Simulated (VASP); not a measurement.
CaRu2O4:

```
Ca Ru O
1.0
     0.01768   -3.24520    0.00129
    -4.57869    0.02530   -0.01628
     0.02866    0.00201   -5.75924
Ca Ru O
1 2 4
Direct
  0.02053 0.98050 0.46673
  0.92226 0.00653 0.94865
  0.53731 0.54016 0.04119
  0.48372 0.85725 0.22395
  0.44557 0.13673 0.78551
  0.04279 0.35233 0.23062
  0.04782 0.62651 0.80336
```

| Quantity | Value |
| --- | --- |
| Program | VASP 6.6.1 |
| Task | relaxation of cell and atoms |
| Functional | PBE |
| Potentials or basis | VASP PAW PBE potentials, release 64 (Ca_sv, Ru_pv, O) |
| Cutoff | 600 eV |
| k mesh | 6 × 6 × 4 |
| Occupations | gaussian, width 0.2 eV |
| Spin | no spin polarisation |

At the start: pressure 9.5 GPa; volume 12.22 Å³/atom.

**Question.** Where does the relaxation end?

**Answer.** Over 26 steps the energy falls by 325.2 meV/atom and the volume is 12.18 Å³/atom (-0.4 %); space group P1 (No. 1, to 0.1 Å) before, P2/m (No. 10, to 0.1 Å).

The path:
| step | energy change (eV) | largest force (eV/Å) | pressure (GPa) | volume (Å³) |
| --- | --- | --- | --- | --- |
| 1 | 0.0000 | 6.7306 | 9.51 | 85.57 |
| 2 | -0.9058 | 2.0975 | -13.69 | 94.79 |
| 3 | -1.1426 | 2.3288 | -8.62 | 90.94 |
| 4 | -1.8043 | 1.2856 | 3.82 | 85.31 |
| 5 | -1.8061 | 1.2860 | 3.05 | 85.55 |
| 6 | -2.0666 | 0.8604 | 0.93 | 86.48 |
| 7 | -2.0693 | 0.8557 | 0.88 | 86.58 |
| 8 | -2.1699 | 0.4040 | -2.56 | 87.57 |
| 9 | -2.1728 | 0.4199 | -3.15 | 87.77 |
| 10 | -2.2129 | 0.4791 | 1.70 | 85.34 |
| 11 | -2.2149 | 0.4229 | 0.79 | 85.76 |
| 12 | -2.2457 | 0.3071 | 0.28 | 85.53 |
| 13 | -2.2497 | 0.4117 | 0.06 | 85.42 |
| 14 | -2.2645 | 0.1960 | -0.46 | 85.38 |
| 15 | -2.2650 | 0.1921 | -0.59 | 85.37 |
| 16 | -2.2687 | 0.1204 | 1.07 | 84.76 |
| 17 | -2.2692 | 0.1237 | 0.63 | 84.92 |
| 18 | -2.2722 | 0.1020 | -0.07 | 85.25 |
| 19 | -2.2723 | 0.1031 | -0.20 | 85.33 |
| 20 | -2.2743 | 0.0735 | -0.10 | 85.29 |
| 21 | -2.2746 | 0.0731 | -0.06 | 85.28 |
| 22 | -2.2743 | 0.1123 | 0.05 | 85.24 |
| 23 | -2.2747 | 0.0829 | -0.04 | 85.27 |
| 24 | -2.2760 | 0.0498 | 0.07 | 85.21 |
| 25 | -2.2761 | 0.0626 | 0.12 | 85.18 |
| 26 | -2.2763 | 0.0229 | -0.25 | 85.27 |

Final structure:
```cif
data_structure
_symmetry_space_group_name_H-M 'P 1'
_symmetry_Int_Tables_number 1
_cell_length_a 3.2208
_cell_length_b 4.6099
_cell_length_c 5.7435
_cell_angle_alpha 90.507
_cell_angle_beta 89.984
_cell_angle_gamma 89.827
_cell_volume 85.27
loop_
_atom_site_label
_atom_site_type_symbol
_atom_site_fract_x
_atom_site_fract_y
_atom_site_fract_z
_atom_site_occupancy
Ca1 Ca 0.00163 0.99862 0.49993 1
Ru1 Ru 0.99989 0.00045 0.00004 1
Ru2 Ru 0.49959 0.49997 0.99992 1
O1 O 0.50043 0.86944 0.21139 1
O2 O 0.49973 0.13090 0.78825 1
O3 O 0.99982 0.36620 0.20792 1
O4 O 0.99891 0.63442 0.79255 1
```

Run time: the PBE cell relaxation behind this (7 atoms in its input) took 44 min of wall time on one MPI rank of Intel Xeon 6975P-C (Granite Rapids). Launch command: `mpirun -np 1 vasp_std > vasp.out`. The host was shared with other jobs, which can slow a run.
